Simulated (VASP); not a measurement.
# CoW3 (P4/mmm) in VASP: single point with PBEsol

Aim: the single point of CoW3 with PBEsol.

Everything below comes from runs of VASP 6.6.1. Logs are shortened: lines on timing, memory, paths and dates and some standing lists are left out, and cuts for length are marked.

### Step 1. The cell of the first run

It takes space group P4/mmm (No. 123, tetragonal). The conventional cell has a = 3.911 Å, b = 3.911 Å, c = 3.755 Å, α = 90.00°, β = 90.00°, γ = 90.00°. Within 3.6 Å of Co (site symmetry 4/mmm) lie 12 W at 2.71 to 2.77 Å. Within 3.6 Å of W (site symmetry mmm) lie 4 Co at 2.71 Å and 8 W at 2.71 to 2.77 Å. W (site symmetry 4/mmm) has 8 W at 2.71 Å and 4 Co at 2.77 Å within 3.6 Å.

### Step 2. Single point, PBEsol

Contents of INCAR:

```
ALGO = Fast
EDIFF = 1E-7
ENCUT = 520
GGA = PS
ISIF = 2
ISMEAR = 0
LASPH = True
LCHARG = False
LREAL = False
LWAVE = False
NBANDS = 34
NELM = 80
PREC = Accurate
SIGMA = 0.15
```

Contents of KPOINTS:

```
k-points
0
Gamma
  14 14 14
```

Contents of POSCAR:

```
CoW3
1.0
    3.9111042244      0.0000000000      0.0000000000
    0.0000000000      3.9111042244      0.0000000000
    0.0000000000      0.0000000000      3.7546600555
Co W
1 3
Direct
    0.0000000000      0.0000000000      0.0000000000
    0.0000000000      0.5000000000      0.5000000000
    0.5000000000      0.0000000000      0.5000000000
    0.5000000000      0.5000000000      0.0000000000
```

Potentials or basis: VASP PAW PBE potentials, release 64 (Co, W_sv).

Command:

```
cat potpaw_PBE.64/Co/POTCAR potpaw_PBE.64/W_sv/POTCAR > POTCAR
mpirun -np 1 vasp_std > vasp.out
```

OUTCAR:

```text
EDIFF = 1E-7
   ENCUT = 520
   GGA = PS
   ISIF = 2
   ISMEAR = 0
   LASPH = True
   LREAL = False
   NELM = 80
   PREC = Accurate

 ion  position               nearest neighbor table
   1  0.000  0.000  0.000-   2 2.71   3 2.71   2 2.71   3 2.71   2 2.71   2 2.71   3 2.71   3 2.71
                             4 2.77   4 2.77   4 2.77   4 2.77
   2  0.000  0.500  0.500-   1 2.71   4 2.71   1 2.71   4 2.71   1 2.71   1 2.71   4 2.71   4 2.71
                             3 2.77   3 2.77   3 2.77   3 2.77
   3  0.500  0.000  0.500-   1 2.71   4 2.71   1 2.71   4 2.71   4 2.71   4 2.71   1 2.71   1 2.71
                             2 2.77   2 2.77   2 2.77   2 2.77
   4  0.500  0.500  0.000-   2 2.71   3 2.71   2 2.71   3 2.71   3 2.71   3 2.71   2 2.71   2 2.71
                             1 2.77   1 2.77   1 2.77   1 2.77

  LATTYP: Found a simple tetragonal cell.
 ALAT       =     3.9111042244
 C/A-ratio  =     0.9600000000

  Lattice vectors:

 A1 = (   3.9111042244,   0.0000000000,   0.0000000000)
 A2 = (   0.0000000000,   3.9111042244,   0.0000000000)
 A3 = (   0.0000000000,   0.0000000000,   3.7546600555)

Analysis of symmetry for initial positions (statically):
=====================================================================
 Subroutine PRICEL returns:
 Original cell was already a primitive cell.

 Routine SETGRP: Setting up the symmetry group for a
 simple tetragonal supercell.

 Subroutine GETGRP returns: Found 16 space group operations
 (whereof 16 operations were pure point group operations)
 out of a pool of 16 trial point group operations.

The static configuration has the point symmetry D_4h.

Analysis of symmetry for dynamics (positions and initial velocities):
=====================================================================
 Subroutine PRICEL returns:
 Original cell was already a primitive cell.

 Routine SETGRP: Setting up the symmetry group for a
 simple tetragonal supercell.

 Subroutine GETGRP returns: Found 16 space group operations
 (whereof 16 operations were pure point group operations)
 out of a pool of 16 trial point group operations.

The dynamic configuration has the point symmetry D_4h.

 Subroutine INISYM returns: Found 16 space group operations
 (whereof 16 operations are pure point group operations),
 and found     1 'primitive' translations

----------------------------------------------------------------------------------------

                                     Primitive cell

  volume of cell :      57.4340

  direct lattice vectors                    reciprocal lattice vectors
     3.911104224  0.000000000  0.000000000     0.255682268  0.000000000  0.000000000
     0.000000000  3.911104224  0.000000000     0.000000000  0.255682268  0.000000000
     0.000000000  0.000000000  3.754660056     0.000000000  0.000000000  0.266335696

  length of vectors
     3.911104224  3.911104224  3.754660056     0.255682268  0.255682268  0.266335696

  position of ions in fractional coordinates (direct lattice)
     0.000000000  0.000000000  0.000000000
     0.000000000  0.500000000  0.500000000
     0.500000000  0.000000000  0.500000000
     0.500000000  0.500000000  0.000000000

  ion indices of the primitive-cell ions
   primitive index   ion index
                 1           1
                 2           2
                 3           3
                 4           4

----------------------------------------------------------------------------------------

 KPOINTS: k-points

Automatic generation of k-mesh.
 Grid dimensions read from file:
 generate k-points for:   14   14   14

 Generating k-lattice:

  Cartesian coordinates                     Fractional coordinates (reciprocal lattice)
     0.018263019  0.000000000  0.000000000     0.071428571  0.000000000  0.000000000
     0.000000000  0.018263019  0.000000000     0.000000000  0.071428571  0.000000000
     0.000000000  0.000000000  0.019023978     0.000000000  0.000000000  0.071428571

  Length of vectors
     0.018263019  0.018263019  0.019023978

  Shift w.r.t. Gamma in fractional coordinates (k-lattice)
     0.000000000  0.000000000  0.000000000

 Subroutine IBZKPT returns following result:
 ===========================================

 Found    288 irreducible k-points:

 Following reciprocal coordinates:
            Coordinates               Weight
  0.000000  0.000000  0.000000      1.000000
  0.071429  0.000000  0.000000      4.000000
  0.142857  0.000000  0.000000      4.000000
  0.214286  0.000000  0.000000      4.000000
  0.285714  0.000000  0.000000      4.000000
  0.357143  0.000000  0.000000      4.000000
[... 16 lines left out ...]
  0.285714  0.214286  0.000000      8.000000
  0.357143  0.214286  0.000000      8.000000
 [... further k-points ...]
   k-points           NKPTS =    288   k-points in BZ     NKDIM =    288   number of bands    NBANDS=     34
   number of dos      NEDOS =    301   number of ions     NIONS =      4
   total plane-waves  NPLWV =  25200
   dimension x,y,z NGX =    30 NGY =   30 NGZ =   28
   dimension x,y,z NGXF=    60 NGYF=   60 NGZF=   56
   ions per type =               1   3
   NGX,Y,Z   is equivalent  to a cutoff of  12.75, 12.75, 12.40 a.u.
   NGXF,Y,Z  is equivalent  to a cutoff of  25.50, 25.50, 24.80 a.u.
 SYSTEM =  unknown system
   PREC   = accura    normal or accurate (medium, high low for compatibility)
   ISTART =      0    job   : 0-new  1-cont  2-samecut
   ICHARG =      2    charge: 1-file 2-atom 10-const
   ISPIN  =      1    spin polarized calculation?
   LNONCOLLINEAR =      F non collinear calculations
   LSORBIT =      F    spin-orbit coupling
   LASPH  =      T    aspherical Exc in radial PAW
   ENCUT  =  520.0 eV  38.22 Ry    6.18 a.u.   7.27  7.27  6.98*2*pi/ulx,y,z
   NELM   =     80;   NELMIN=  2; NELMDL= -5     # of ELM steps
   EDIFF  = 0.1E-06   stopping-criterion for ELM
   LREAL  =      F    real-space projection
   EDIFFG = 0.1E-05   stopping-criterion for IOM
   NSW    =      0    number of steps for IOM
   IBRION =     -1    ionic relax: 0-MD 1-quasi-New 2-CG
   NFREE  =      0    steps in history (QN), initial steepest desc. (CG)
   ISIF   =      2    stress and relaxation
   ISYM   =      2    0-nonsym 1-usesym 2-fastsym
   POTIM  = 0.5000    time-step for ionic-motion
   TEBEG  =    0.0;   TEEND  =   0.0 temperature during run
   PSTRESS=    0.0 pullay stress
   NELECT =      51.0000    total number of electrons
   NUPDOWN=      -1.0000    fix difference up-down
   EMIN   =  10.00;   EMAX   =-10.00  energy-range for DOS
   EFERMI =   0.00;   METHOD = LEGACY
   ISMEAR =     0;   SIGMA  =   0.15  broadening in eV -4-tet -1-fermi 0-gaus
   EFERMI_NEDOS =   21; number of points for ismear=-14 and -15
   IALGO  =     68    algorithm
   IMIX   =      4    mixing-type and parameters
     AMIX     =   0.40;   BMIX     =  1.00
     AMIX_MAG =   1.60;   BMIX_MAG =  1.00
  volume/ion in A,a.u.               =      14.36        96.90
  Fermi-wavevector in a.u.,A,eV,Ry     =   1.573530  2.973541 33.687989  2.475997
  Thomas-Fermi vector in A             =   2.674801
   LORBIT       =      0    0 simple, 1 ext, 2 COOP (PROOUT), +10 PAW based schemes
   GGA     = PS    functional components
   LHFCALC =     F    Hartree Fock is set to
   AEXX    =    0.0000 exact exchange contribution
   IVDW    =     0    specifies the selected vdW correction
   LEPSILON=     F    determine dielectric tensor
   LRPA    =     F    only Hartree local field effects (RPA)
 non-spin polarized calculation
 RMM-DIIS sequential band-by-band and
 Gauss-broadening in eV      SIGMA  =   0.15
  energy-cutoff  :      520.00
  volume of cell :       57.43
 maximum number of plane-waves:      1570
 NGX is ok and might be reduce to    30
   NGX = 15   NGY = 15   NGZ = 13

 number of electron      51.0000008 magnetization

 Free energy of the ion-electron system (eV)
  ---------------------------------------------------
  ext. energy  EPLUGINS =         0.00000000
  ---------------------------------------------------
  free energy    TOTEN  =       -48.15160943 eV

  energy without entropy =      -48.10144537  energy(sigma->0) =      -48.12652740

 E-fermi :  10.8195     XC(G=0): -13.8113

 val. band max:       10.8170718308   @ k =   0.4286   0.0714   0.1429
 cond. band min:      10.8199015992   @ k =   0.1429   0.0714   0.1429
 fundamental gap:      0.0028297683
 Fermi energy:        10.8195346109

 k-point     1 :       0.0000    0.0000    0.0000
  band No.  band energies     occupation
      1     -62.7881      2.00000
      2     -62.6292      2.00000
      3     -62.5594      2.00000
      4     -27.5454      2.00000
      5     -27.5454      2.00000
      6     -27.5290      2.00000
[... 26 lines left out ...]
     33      16.7787      0.00000
     34      17.3193      0.00000

 k-point     2 :       0.0714    0.0000    0.0000
  band No.  band energies     occupation
      1     -62.7861      2.00000
      2     -62.6306      2.00000
      3     -62.5602      2.00000
      4     -27.5384      2.00000
      5     -27.5329      2.00000
      6     -27.5212      2.00000
[... 26 lines left out ...]
     33      16.6249      0.00000
     34      17.3435      0.00000

 k-point     3 :       0.1429    0.0000    0.0000
  band No.  band energies     occupation
      1     -62.7801      2.00000
      2     -62.6347      2.00000
      3     -62.5620      2.00000
      4     -27.5180      2.00000
      5     -27.4984      2.00000
      6     -27.4956      2.00000
[... 26 lines left out ...]
     33      16.2025      0.00000
     34      17.4666      0.00000
[... 704 lines left out ...]
 k-point    23 :       0.2857    0.2143    0.0000
  band No.  band energies     occupation
      1     -62.7433      2.00000
      2     -62.6568      2.00000
      3     -62.5765      2.00000
      4     -27.4880      2.00000
      5     -27.3461      2.00000
      6     -27.2026      2.00000
[... 26 lines left out ...]
     33      15.1754      0.00000
     34      16.0429      0.00000

 k-point    24 :       0.3571    0.2143    0.0000
  band No.  band energies     occupation
      1     -62.7303      2.00000
      2     -62.6660      2.00000
      3     -62.5801      2.00000
      4     -27.4542      2.00000
      5     -27.2962      2.00000
      6     -27.1652      2.00000
[... 26 lines left out ...]
     33      14.9733      0.00000
     34      15.8755      0.00000

 [... further k-points ...]

------------------------ aborting loop because EDIFF is reached ----------------------------------------

  FORCE on cell =-STRESS in cart. coord.  units (eV):
  Direction    XX          YY          ZZ          XY          YZ          ZX
  --------------------------------------------------------------------------------------
  -------------------------------------------------------------------------------------
  Total        0.1415027      0.1415027      0.4830021      0.0000000      0.0000000      0.0000000
  in kB        3.9473522      3.9473522     13.4738040      0.0000000      0.0000000      0.0000000
  external PRESSURE =       7.1228361 kB  Pullay stress =       0.0000000 kB

 VOLUME and BASIS-vectors are now :
 -----------------------------------------------------------------------------
  energy-cutoff  :      520.00
  volume of cell :       57.43
      direct lattice vectors                 reciprocal lattice vectors
     3.911104224  0.000000000  0.000000000     0.255682268  0.000000000  0.000000000
     0.000000000  3.911104224  0.000000000     0.000000000  0.255682268  0.000000000
     0.000000000  0.000000000  3.754660056     0.000000000  0.000000000  0.266335696

 POSITION                                       TOTAL-FORCE (eV/Angst)
 -----------------------------------------------------------------------------------
      0.00000      0.00000      0.00000         0.000000      0.000000      0.000000
      0.00000      1.95555      1.87733         0.000000      0.000000      0.000000
      1.95555      0.00000      1.87733         0.000000      0.000000      0.000000
      1.95555      1.95555      0.00000         0.000000      0.000000      0.000000
 -----------------------------------------------------------------------------------
    total drift:                                0.000000      0.000000     -0.000000

  FREE ENERGIE OF THE ION-ELECTRON SYSTEM (eV)
  ---------------------------------------------------
  free  energy   TOTEN  =       -48.1516094281 eV

  energy  without entropy=      -48.1014453711  energy(sigma->0) =      -48.12652740
```

Run time: 11 min. Hardware: 1 thread of Intel Xeon Platinum 8259CL at 2.50GHz (Skylake/Cascade Lake), shared host; peak memory 0.53 GiB.

What came out:

```
Free energy            : -48.1516 eV
Pressure               : 0.7 GPa
Band gap on the k mesh : zero (an odd number of electrons rules out a gap without spin polarisation)
```

Stress tensor (GPa, compression positive):
```
0.39 0.00 0.00
0.00 0.39 0.00
0.00 0.00 1.35
```

Levels at points of the mesh, in eV from the Fermi level:
| k point | band 23 | band 24 | band 25 | band 26 | band 27 | band 28 |
| --- | --- | --- | --- | --- | --- | --- |
| (0.00, 0.00, 0.00) | 0.27 | 0.53 | 2.90 | 2.90 | 2.95 | 3.03 |
| (0.50, 0.00, 0.00) | -1.12 | -0.15 | 0.30 | 0.31 | 0.53 | 1.04 |
| (0.50, 0.50, 0.00) | -1.92 | -1.88 | -1.00 | 0.55 | 0.55 | 0.88 |
| (0.00, 0.00, 0.50) | -0.94 | 0.14 | 0.14 | 0.45 | 0.91 | 0.95 |
| (0.50, 0.00, 0.50) | -2.07 | -1.84 | -0.95 | 0.60 | 0.61 | 1.09 |
| (0.50, 0.50, 0.50) | -0.61 | -0.61 | 0.50 | 0.54 | 0.54 | 1.28 |

Caveat: the PAW data sets were made with another functional, which shifts forces and pressure a little; spin-orbit coupling is left out, which moves the levels of the heavy elements; the run has no spin polarisation. Spin polarisation is off, so any magnetic state and its effect on volume and gap are missing.
